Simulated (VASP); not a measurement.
# PbSe2 (R-3m) in VASP: a series of runs

Runs on PbSe2. Level: PBE. Tasks: single point.

All numbers are computed with VASP 6.6.1; they aren't measurements. Logs are shortened: lines on timing, memory, paths and dates and some standing lists are left out, and cuts for length are marked.

**1. The cell of the first run**

Symmetry: R-3m, No. 166, trigonal system. The conventional cell has a = 4.142 Å, b = 4.142 Å, c = 17.083 Å, α = 90.00°, β = 90.00°, γ = 120.00°. Within 4.2 Å of Pb (site symmetry -3m) lie 8 Se at 2.95 to 3.97 Å and 6 Pb at 4.14 Å. Se (site symmetry 3m) has 4 Pb at 2.95 to 3.97 Å and 12 Se at 3.28 to 4.20 Å within 4.2 Å.

**2. Single point, PBE (28.21 Å³/atom)**

Input file INCAR:

```
PREC = Accurate
ENCUT = 500
EDIFF = 1E-6
ISMEAR = 0
SIGMA = 0.05
LREAL = F
LASPH = T
NELM = 120
ALGO = Normal
ISIF = 2
LWAVE = F
LCHARG = T
GGA = PE
LELF = T
LVHAR = T
NBANDS = 20
GGA_COMPAT = F
```

Input file KPOINTS:

```
Automatic mesh
0
Gamma
  10 10 10
```

Input file POSCAR:

```
PbSe2
1.0
    2.0711476500      1.1957776533      5.6943144784
   -2.0711476500      1.1957776533      5.6943144784
    0.0000000000     -2.3915553066      5.6943144784
Pb Se
1 2
Direct
    0.0000000000      0.0000000000      0.0000000000
    0.2322860648      0.2322860648      0.2322860648
    0.7677139352      0.7677139352      0.7677139352
```

Potentials or basis: VASP PAW PBE potentials, release 64 (Pb_d, Se).

Command:

```sh
> cat potpaw_PBE.64/Pb_d/POTCAR potpaw_PBE.64/Se/POTCAR > POTCAR
> mpirun -np 1 vasp_std > vasp.out
```

OUTCAR:

```text
PREC = Accurate
   ENCUT = 500
   EDIFF = 1E-6
   ISMEAR = 0
   LREAL = F
   LASPH = T
   NELM = 120
   ISIF = 2
   GGA = PE

 ion  position               nearest neighbor table
   1  0.000  0.000  0.000-   3 2.95   3 2.95   2 2.95   2 2.95   3 2.95   2 2.95
   2  0.232  0.232  0.232-   1 2.95   1 2.95   1 2.95
   3  0.768  0.768  0.768-   1 2.95   1 2.95   1 2.95

  LATTYP: Found a trigonal (rhomboedric) cell.
 ALAT       =     6.1761439558
 COS(alpha) =     0.7750855822

  Lattice vectors:

 A1 = (   2.0711476500,   1.1957776533,   5.6943144784)
 A2 = (  -2.0711476500,   1.1957776533,   5.6943144784)
 A3 = (   0.0000000000,  -2.3915553066,   5.6943144784)

Analysis of symmetry for initial positions (statically):
=====================================================================
 Subroutine PRICEL returns:
 Original cell was already a primitive cell.

 Routine SETGRP: Setting up the symmetry group for a
 trigonal (rhombohedral) supercell.

 Subroutine GETGRP returns: Found 12 space group operations
 (whereof 12 operations were pure point group operations)
 out of a pool of 12 trial point group operations.

The static configuration has the point symmetry D_3d.

Analysis of symmetry for dynamics (positions and initial velocities):
=====================================================================
 Subroutine PRICEL returns:
 Original cell was already a primitive cell.

 Routine SETGRP: Setting up the symmetry group for a
 trigonal (rhombohedral) supercell.

 Subroutine GETGRP returns: Found 12 space group operations
 (whereof 12 operations were pure point group operations)
 out of a pool of 12 trial point group operations.

The dynamic configuration has the point symmetry D_3d.

 Subroutine INISYM returns: Found 12 space group operations
 (whereof 12 operations are pure point group operations),
 and found     1 'primitive' translations

----------------------------------------------------------------------------------------

                                     Primitive cell

  volume of cell :      84.6163

  direct lattice vectors                    reciprocal lattice vectors
[... 81 lines left out ...]
   ISTART =      0    job   : 0-new  1-cont  2-samecut
   ICHARG =      2    charge: 1-file 2-atom 10-const
   ISPIN  =      1    spin polarized calculation?
   LNONCOLLINEAR =      F non collinear calculations
   LSORBIT =      F    spin-orbit coupling
   LASPH  =      T    aspherical Exc in radial PAW
   ENCUT  =  500.0 eV  36.75 Ry    6.06 a.u.  11.26 11.26 11.26*2*pi/ulx,y,z
   NELM   =    120;   NELMIN=  2; NELMDL= -5     # of ELM steps
   EDIFF  = 0.1E-05   stopping-criterion for ELM
   LREAL  =      F    real-space projection
   EDIFFG = 0.1E-04   stopping-criterion for IOM
   NSW    =      0    number of steps for IOM
   IBRION =     -1    ionic relax: 0-MD 1-quasi-New 2-CG
   NFREE  =      0    steps in history (QN), initial steepest desc. (CG)
   ISIF   =      2    stress and relaxation
   ISYM   =      2    0-nonsym 1-usesym 2-fastsym
   POTIM  = 0.5000    time-step for ionic-motion
   TEBEG  =    0.0;   TEEND  =   0.0 temperature during run
   PSTRESS=    0.0 pullay stress
   NELECT =      26.0000    total number of electrons
   NUPDOWN=      -1.0000    fix difference up-down
   EMIN   =  10.00;   EMAX   =-10.00  energy-range for DOS
   EFERMI =   0.00;   METHOD = LEGACY
   ISMEAR =     0;   SIGMA  =   0.05  broadening in eV -4-tet -1-fermi 0-gaus
   EFERMI_NEDOS =   21; number of points for ismear=-14 and -15
   IALGO  =     38    algorithm
   IMIX   =      4    mixing-type and parameters
     AMIX     =   0.40;   BMIX     =  1.00
     AMIX_MAG =   1.60;   BMIX_MAG =  1.00
  volume/ion in A,a.u.               =      28.21       190.34
  Fermi-wavevector in a.u.,A,eV,Ry     =   1.104709  2.087597 16.604304  1.220382
  Thomas-Fermi vector in A             =   2.241186
   LORBIT       =      0    0 simple, 1 ext, 2 COOP (PROOUT), +10 PAW based schemes
   GGA     = PE    functional components
   LHFCALC =     F    Hartree Fock is set to
   AEXX    =    0.0000 exact exchange contribution
   IVDW    =     0    specifies the selected vdW correction
   LEPSILON=     F    determine dielectric tensor
   LRPA    =     F    only Hartree local field effects (RPA)
 non-spin polarized calculation
 Gauss-broadening in eV      SIGMA  =   0.05
  energy-cutoff  :      500.00
  volume of cell :       84.62
 maximum number of plane-waves:      2175
 NGX is ok and might be reduce to    48
   NGX = 23   NGY = 23   NGZ = 23

 number of electron      26.0000000 magnetization

 Free energy of the ion-electron system (eV)
  ---------------------------------------------------
  ext. energy  EPLUGINS =         0.00000000
  ---------------------------------------------------
  free energy    TOTEN  =       -10.70707263 eV

  energy without entropy =      -10.70385698  energy(sigma->0) =      -10.70546480

 E-fermi :   3.7200     XC(G=0):  -9.3531

 val. band max:        3.7185402692   @ k =   0.2000   0.1000  -0.0000
 cond. band min:       3.7343736536   @ k =   0.4000   0.3000   0.0000
 fundamental gap:      0.0158333844
 Fermi energy:         3.7200050511

 k-point     1 :       0.0000    0.0000    0.0000
  band No.  band energies     occupation
      1     -12.7651      2.00000
      2     -12.7651      2.00000
      3     -12.7343      2.00000
      4     -12.7106      2.00000
      5     -12.7106      2.00000
      6      -9.7810      2.00000
[... 541 lines left out ...]
     19      12.2612      0.00000
     20      12.9194      0.00000

 [... further k-points ...]

------------------------ aborting loop because EDIFF is reached ----------------------------------------

  FORCE on cell =-STRESS in cart. coord.  units (eV):
  Direction    XX          YY          ZZ          XY          YZ          ZX
  --------------------------------------------------------------------------------------
  -------------------------------------------------------------------------------------
  Total       -0.4011804     -0.4011804     -0.3286862      0.0000000      0.0000000      0.0000000
  in kB       -7.5961944     -7.5961944     -6.2235447      0.0000000      0.0000000      0.0000000
  external PRESSURE =      -7.1386445 kB  Pullay stress =       0.0000000 kB

 VOLUME and BASIS-vectors are now :
 -----------------------------------------------------------------------------
  energy-cutoff  :      500.00
  volume of cell :       84.62
      direct lattice vectors                 reciprocal lattice vectors
     2.071147650  1.195777653  5.694314478     0.241412050  0.139379312  0.058537921
    -2.071147650  1.195777653  5.694314478    -0.241412050  0.139379312  0.058537921
     0.000000000 -2.391555307  5.694314478     0.000000000 -0.278758624  0.058537921

 POSITION                                       TOTAL-FORCE (eV/Angst)
 -----------------------------------------------------------------------------------
      0.00000      0.00000      0.00000         0.000000     -0.000000     -0.000000
      0.00000      0.00000      3.96813         0.000000      0.000000     -0.006435
      0.00000      0.00000     13.11481         0.000000     -0.000000      0.006435
 -----------------------------------------------------------------------------------
    total drift:                                0.000000      0.000000     -0.000000

  FREE ENERGIE OF THE ION-ELECTRON SYSTEM (eV)
  ---------------------------------------------------
  free  energy   TOTEN  =       -10.7070726309 eV

  energy  without entropy=      -10.7038569766  energy(sigma->0) =      -10.70546480
```

Wall time 9.1 min (1 thread of Intel Xeon 8259CL, shared host); peak memory 0.44 GiB.

What came out:

| Property | Result |
| --- | --- |
| Free energy | -10.7071 eV |
| Pressure | -0.7 GPa |
| Largest force | 0.006 eV/Å |
| Band gap on the k mesh | zero (bands 13 and 14 overlap by 0.77 eV) |

Forces on the atoms (eV/Å):
```
Pb   0.000  0.000  0.000
Se   0.000  0.000 -0.006
Se   0.000  0.000  0.006
```

Caveat: semilocal functionals underestimate gaps, so a narrow gap can read as zero; spin-orbit coupling is left out, which moves the levels of the heavy elements.

**3. Single point, PBE (28.76 Å³/atom)**

This run uses another cell than the first one, of 28.76 Å³/atom.

Input file INCAR:

```
SYSTEM = PbSe2
PREC = Accurate ; ENCUT = 500
EDIFF = 1E-6 ; ISMEAR = 0
SIGMA = 0.05 ; LREAL = .False.
LASPH = .True. ; NELM = 120
ALGO = Normal ; ISIF = 2
LWAVE = .False. ; LCHARG = .False.
GGA = PE ; NBANDS = 20
GGA_COMPAT = .False.
```

Input file KPOINTS:

```
Automatic mesh
0
Gamma
  10 10 10
  0 0 0
```

Input file POSCAR:

```
PbSe2
1.0
    2.0843270909      1.2033868070      5.7327762282
   -2.0843270909      1.2033868070      5.7327762282
    0.0000000000     -2.4067736140      5.7327762282
Pb Se
1 2
Direct
    0.0000000000      0.0000000000      0.0000000000
    0.2332455126      0.2332455126      0.2332455126
    0.7667544874      0.7667544874      0.7667544874
```

Potentials or basis: VASP PAW PBE potentials, release 64 (Pb_d, Se).

Command:

```sh
> cat potpaw_PBE.64/Pb_d/POTCAR potpaw_PBE.64/Se/POTCAR > POTCAR
> mpirun -np 1 vasp_std > vasp.out
```

Wall time 9.5 min (1 thread of Intel Xeon 8259CL, shared host); peak memory 0.44 GiB.

It converged, with:

```
Free energy            : -10.6962 eV
Pressure               : -1.4 GPa
Largest force          : 0.006 eV/Å
Band gap on the k mesh : zero (bands 13 and 14 overlap by 0.70 eV)
```

Forces in eV/Å, atoms in the order of the input:
```
Pb   0.000  0.000  0.000
Se   0.000  0.000 -0.006
Se   0.000  0.000  0.006
```

Levels at points of the mesh, in eV from the Fermi level:
| k point | band 10 | band 11 | band 12 | band 13 | band 14 | band 15 | band 16 | band 17 |
| --- | --- | --- | --- | --- | --- | --- | --- | --- |
| (0.00, 0.00, 0.00) | -0.96 | -0.96 | -0.57 | -0.57 | -0.48 | 3.05 | 3.75 | 3.75 |
| (0.50, 0.00, 0.00) | -2.62 | -2.08 | -1.69 | -1.45 | 0.67 | 3.39 | 5.32 | 5.34 |
| (0.50, 0.50, 0.00) | -2.54 | -1.40 | -1.28 | -0.04 | 0.16 | 2.85 | 4.10 | 5.30 |
| (0.50, 0.50, 0.50) | -1.32 | -1.32 | -0.22 | -0.22 | 1.54 | 2.58 | 4.09 | 4.09 |

Caveat: semilocal functionals underestimate gaps, so a narrow gap can read as zero; spin-orbit coupling is left out, which moves the levels of the heavy elements.

**4. Single point, PBE (29.59 Å³/atom)**

This run uses another cell than the first one, of 29.59 Å³/atom.

Input file INCAR:

```
PREC = Accurate
ENCUT = 500
EDIFF = 1E-6
ISMEAR = 0
SIGMA = 0.05
LREAL = F
LASPH = T
NELM = 120
ALGO = Normal
ISIF = 2
LWAVE = F
LCHARG = F
GGA = PE
NBANDS = 20
GGA_COMPAT = F
```

Input file KPOINTS:

```
regular mesh
0
Gamma
  10 10 10
```

Input file POSCAR:

```
PbSe2
1.0
    2.1060028116      1.2159012902      5.7773580228
   -2.1060028116      1.2159012902      5.7773580228
    0.0000000000     -2.4318025804      5.7773580228
Pb Se
1 2
Direct
    0.0000000000      0.0000000000      0.0000000000
    0.2346141675      0.2346141675      0.2346141675
    0.7653858325      0.7653858325      0.7653858325
```

Command:

```sh
> cat potpaw_PBE.64/Pb_d/POTCAR potpaw_PBE.64/Se/POTCAR > POTCAR
> mpirun -np 1 vasp_std > vasp.out
```

Wall time 9.1 min (1 thread of Intel Xeon 8259CL, shared host); peak memory 0.45 GiB.

It converged, with:

```
Free energy            : -10.6682 eV
Pressure               : -2.2 GPa
Band gap on the k mesh : zero (bands 13 and 14 overlap by 0.61 eV)
```

Stress tensor (GPa, compression positive):
```
-2.25  0.00  0.00
 0.00 -2.25  0.00
 0.00  0.00 -2.15
```

Levels at points of the mesh, in eV from the Fermi level:
| k point | band 11 | band 12 | band 13 | band 14 | band 15 | band 16 |
| --- | --- | --- | --- | --- | --- | --- |
| (0.00, 0.00, 0.00) | -0.90 | -0.58 | -0.58 | -0.39 | 2.95 | 3.74 |
| (0.50, 0.00, 0.00) | -1.93 | -1.69 | -1.33 | 0.61 | 3.44 | 5.29 |
| (0.50, 0.50, 0.00) | -1.29 | -1.24 | -0.06 | 0.17 | 2.90 | 4.15 |
| (0.50, 0.50, 0.50) | -1.25 | -0.24 | -0.24 | 1.40 | 2.53 | 4.04 |

Caveat: semilocal functionals underestimate gaps, so a narrow gap can read as zero; spin-orbit coupling is left out, which moves the levels of the heavy elements.

**5. Summary**

```csv
cell,gap on the mesh (eV),pressure (GPa),largest force (eV/Å)
"a = 6.176 Å, angles 39.2°, 3 atoms, atomic positions A",none,-0.7,0.01
"a = 6.217 Å, angles 39.2°, 3 atoms, atomic positions B",none,-1.4,0.01
"a = 6.268 Å, angles 39.3°, 3 atoms, atomic positions C",none,-2.2,-
```

Alike in all rows: task single point; level PBE; potentials or basis VASP PAW PBE potentials, release 64 (Pb_d, Se); no spin polarisation; k mesh 10 × 10 × 10; cutoff (eV) 500; smearing gaussian 0.05 eV.

Caveats: semilocal functionals underestimate gaps, so a narrow gap can read as zero; spin-orbit coupling is left out, which moves the levels of the heavy elements.

Absolute energies hang on the potentials; compare differences alone.
